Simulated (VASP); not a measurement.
# Si17H4Cl2 in VASP: further runs, part 2 of 2

VASP 6.6.1. The steps go on from the part before.

## Step 3: Single point, PBEsol

INCAR

```
PREC     = Accurate       # precision mode
ENCUT    = 400            # plane-wave cutoff, eV
EDIFF    = 1E-6           # SCF threshold, eV
ISMEAR   = 0              # smearing method
SIGMA    = 0.02           # smearing width, eV
LREAL    = False          # projectors in reciprocal space
LASPH    = True           # aspherical terms in the spheres
NELM     = 120            # most SCF steps
ALGO     = Normal         # electronic algorithm
ISIF     = 2              # what is computed and relaxed
LWAVE    = False          # write WAVECAR
LCHARG   = False          # write CHGCAR
GGA      = PS             # functional
NBANDS   = 60             # bands
GGA_COMPAT= False        
NELMDL   = -8
```

KPOINTS

```
regular mesh
0
Gamma
  1 1 1
```

POSCAR

```
Si17H4Cl2
1.0
    7.6791800000      0.0000000000      0.0000000000
    3.8395900000      6.6503650000      0.0000000000
    0.0000000000      0.0000000000     17.4187650000
H Si Cl
4 17 2
Direct
    0.1666666792      0.1666666416      0.0574094088
    0.6666666792      0.1666666416      0.0574094088
    0.1666666416      0.6666667168      0.0574094088
    0.6666666416      0.6666667168      0.0574094088
    0.1666666792      0.1666666416      0.1435233784
    0.6666666792      0.1666666416      0.1435233784
    0.1666666416      0.6666667168      0.1435233784
    0.6666666416      0.6666667168      0.1435233784
   -0.1645999594      0.3322632668      0.1936697579
    0.3326430249      0.3325220495      0.1890525534
   -0.1673305758      0.8336680769      0.1749411626
    0.3326946376      0.8348313213      0.1890673076
   -0.1900780852      0.3449479841      0.3341975163
    0.3309958381      0.3560803054      0.3251444635
   -0.1818359191      0.8409339938      0.3035842667
    0.3311358810      0.8127135879      0.3251933188
   -0.0123383160     -0.0107373054      0.3632041078
    0.4864309106      0.0067485018      0.3502979115
   -0.0125407845      0.5231094835      0.3631475021
    0.4887229044      0.5055172160      0.3943597609
    0.9620256777      0.7687546473      0.4548359198
    1.0263395786      0.7359576504      0.5707182455
    0.6087782415      0.9457507971      0.4722497835
```

Potentials or basis: VASP PAW PBE potentials, release 64 (H, Si, Cl).

Started as:

```sh
$ cat potpaw_PBE.64/H/POTCAR potpaw_PBE.64/Si/POTCAR potpaw_PBE.64/Cl/POTCAR > POTCAR
$ mpirun -np 1 vasp_gam > vasp.out
```

OUTCAR:

```text
PREC = Accurate
   ENCUT = 400
   EDIFF = 1E-6
   ISMEAR = 0
   LREAL = False
   LASPH = True
   NELM = 120
   ISIF = 2
   GGA = PS
   NELMDL = -8

 ion  position               nearest neighbor table
   1  0.167  0.167  0.057-   5 1.50
   2  0.667  0.167  0.057-   6 1.50
   3  0.167  0.667  0.057-   7 1.50
   4  0.667  0.667  0.057-   8 1.50
   5  0.167  0.167  0.144-   1 1.50  10 2.34  12 2.35   9 2.37
   6  0.667  0.167  0.144-   2 1.50  11 2.28  10 2.36   9 2.39
   7  0.167  0.667  0.144-   3 1.50  11 2.29  10 2.36  12 2.36
   8  0.667  0.667  0.144-   4 1.50  11 2.28  12 2.36   9 2.39
   9  0.835  0.332  0.194-   5 2.37   6 2.39   8 2.39  13 2.45
  10  0.333  0.333  0.189-   5 2.34   6 2.36   7 2.36  14 2.38
  11  0.833  0.834  0.175-  15 2.24   6 2.28   8 2.28   7 2.29
  12  0.333  0.835  0.189-   5 2.35   8 2.36   7 2.36  16 2.38
  13  0.810  0.345  0.334-  20 2.38  19 2.42  17 2.42   9 2.45
  14  0.331  0.356  0.325-  18 2.37  20 2.37  10 2.38  19 2.38
  15  0.818  0.841  0.304-  11 2.24  18 2.35  19 2.36  17 2.36  21 2.80
  16  0.331  0.813  0.325-  18 2.37  20 2.37  12 2.38  17 2.38
  17  0.988  0.989  0.363-  15 2.36  16 2.38  21 2.41  13 2.42
  18  0.486  0.007  0.350-  23 2.27  15 2.35  16 2.37  14 2.37
  19  0.987  0.523  0.363-  15 2.36  14 2.38  21 2.40  13 2.42
  20  0.489  0.506  0.394-  16 2.37  14 2.37  13 2.38
  21  0.962  0.769  0.455-  22 2.06  23 2.37  19 2.40  17 2.41  15 2.80
  22  0.026  0.736  0.571-  21 2.06
  23  0.609  0.946  0.472-  18 2.27  21 2.37

  LATTYP: Found a hexagonal cell.
 ALAT       =     7.6791800344
 C/A-ratio  =     2.2683105386

  Lattice vectors:

 A1 = (  -3.8395900000,  -6.6503650000,   0.0000000000)
 A2 = (   7.6791800000,   0.0000000000,   0.0000000000)
 A3 = (   0.0000000000,   0.0000000000,  17.4187650000)

Analysis of symmetry for initial positions (statically):
=====================================================================
 Subroutine PRICEL returns:
 Original cell was already a primitive cell.
[... 164 lines left out ...]
   LORBIT       =      0    0 simple, 1 ext, 2 COOP (PROOUT), +10 PAW based schemes
   GGA     = PS    functional components
   LHFCALC =     F    Hartree Fock is set to
   AEXX    =    0.0000 exact exchange contribution
   IVDW    =     0    specifies the selected vdW correction
   LEPSILON=     F    determine dielectric tensor
   LRPA    =     F    only Hartree local field effects (RPA)
 non-spin polarized calculation
 Gauss-broadening in eV      SIGMA  =   0.02
  energy-cutoff  :      400.00
  volume of cell :      889.57
 maximum number of plane-waves:      8099
 NGX is ok and might be reduce to    50
   NGX = 25   NGY = 25   NGZ = 57

 number of electron      86.0000005 magnetization

 Free energy of the ion-electron system (eV)
  ---------------------------------------------------
  ext. energy  EPLUGINS =         0.00000000
  ---------------------------------------------------
  free energy    TOTEN  =      -104.17524041 eV

  energy without entropy =     -104.17524041  energy(sigma->0) =     -104.17524041

 E-fermi :  -0.1689     XC(G=0):  -5.0497

 val. band max:       -0.3103887826   @ k =   0.0000   0.0000   0.0000
 cond. band min:       0.3168966530   @ k =   0.0000   0.0000   0.0000
 fundamental gap:      0.6272854356
 Fermi energy:        -0.1689309927

 k-point     1 :       0.0000    0.0000    0.0000
  band No.  band energies     occupation
      1     -17.3654      2.00000
      2     -16.5150      2.00000
      3     -11.7347      2.00000
      4     -10.7345      2.00000
      5      -9.8118      2.00000
      6      -9.4087      2.00000
[... 47 lines left out ...]
     54       2.2697      0.00000
     55       2.2907      0.00000
 [bands above 55 left out]

------------------------ aborting loop because EDIFF is reached ----------------------------------------

  FORCE on cell =-STRESS in cart. coord.  units (eV):
  Direction    XX          YY          ZZ          XY          YZ          ZX
  --------------------------------------------------------------------------------------
  -------------------------------------------------------------------------------------
  Total       10.6415992      8.9290050     -4.5890302     -1.5051497      0.2346379     -0.3797171
  in kB       19.1663666     16.0818482     -8.2652084     -2.7108942      0.4226015     -0.6839008
  external PRESSURE =       8.9943355 kB  Pullay stress =       0.0000000 kB

 VOLUME and BASIS-vectors are now :
 -----------------------------------------------------------------------------
  energy-cutoff  :      400.00
  volume of cell :      889.57
      direct lattice vectors                 reciprocal lattice vectors
     7.679180000  0.000000000  0.000000000     0.130222237 -0.075183843  0.000000000
     3.839590000  6.650365000  0.000000000     0.000000000  0.150367687  0.000000000
     0.000000000  0.000000000 17.418765000     0.000000000  0.000000000  0.057409351

 POSITION                                       TOTAL-FORCE (eV/Angst)
 -----------------------------------------------------------------------------------
      1.91979      1.10839      1.00000        -0.084112      0.048073     -0.226843
      5.75938      1.10839      1.00000         0.166273      0.334060     -0.166755
      3.83959      4.43358      1.00000         0.207503     -0.119506     -0.119756
      7.67918      4.43358      1.00000        -0.206112     -0.311253     -0.166530
      1.91979      1.10839      2.50000        -0.072215      0.041203      0.681885
      5.75938      1.10839      2.50000         0.010423      0.411948      0.382197
[... 15 lines left out ...]
      3.02804      4.89439      9.94121        -0.032099      0.021407      0.015171
      8.30621      6.28959      8.22601        -0.081964      0.046413     -0.307448
 -----------------------------------------------------------------------------------
    total drift:                                0.000092      0.000116      0.000128

  FREE ENERGIE OF THE ION-ELECTRON SYSTEM (eV)
  ---------------------------------------------------
  free  energy   TOTEN  =      -104.1752404098 eV

  energy  without entropy=     -104.1752404098  energy(sigma->0) =     -104.17524041
```

It took 2.3 min on 1 thread of Intel Xeon 8481C, shared host; peak memory 0.61 GiB.

Results:

* Free energy: -104.1752 eV
* Largest force: 0.687 eV/Å

Forces on the atoms (eV/Å):
```
H   -0.084  0.048 -0.227
H    0.166  0.334 -0.167
H    0.208 -0.120 -0.120
H   -0.206 -0.311 -0.167
Si  -0.072  0.041  0.682
Si   0.010  0.412  0.382
Si   0.400 -0.228  0.199
Si  -0.350 -0.218  0.384
Si   0.127 -0.071  0.015
Si   0.000 -0.022  0.057
Si  -0.014  0.008  0.070
Si   0.016  0.011  0.059
Si   0.261 -0.150  0.234
Si  -0.200 -0.270  0.058
Si  -0.177  0.104 -0.241
Si   0.135  0.310  0.054
Si  -0.299 -0.217 -0.132
Si  -0.225  0.130 -0.344
Si   0.037  0.358 -0.134
Si   0.083 -0.049  0.028
Si   0.299 -0.168 -0.399
Cl  -0.032  0.021  0.015
Cl  -0.082  0.046 -0.307
```

Caveat: the k points lie up to 0.94 Å⁻¹ apart, too coarse for converged energies, forces and pressures; there is no dipole correction, which matters where the two faces differ; the PAW data sets were made with another functional, which shifts forces and pressure a little.
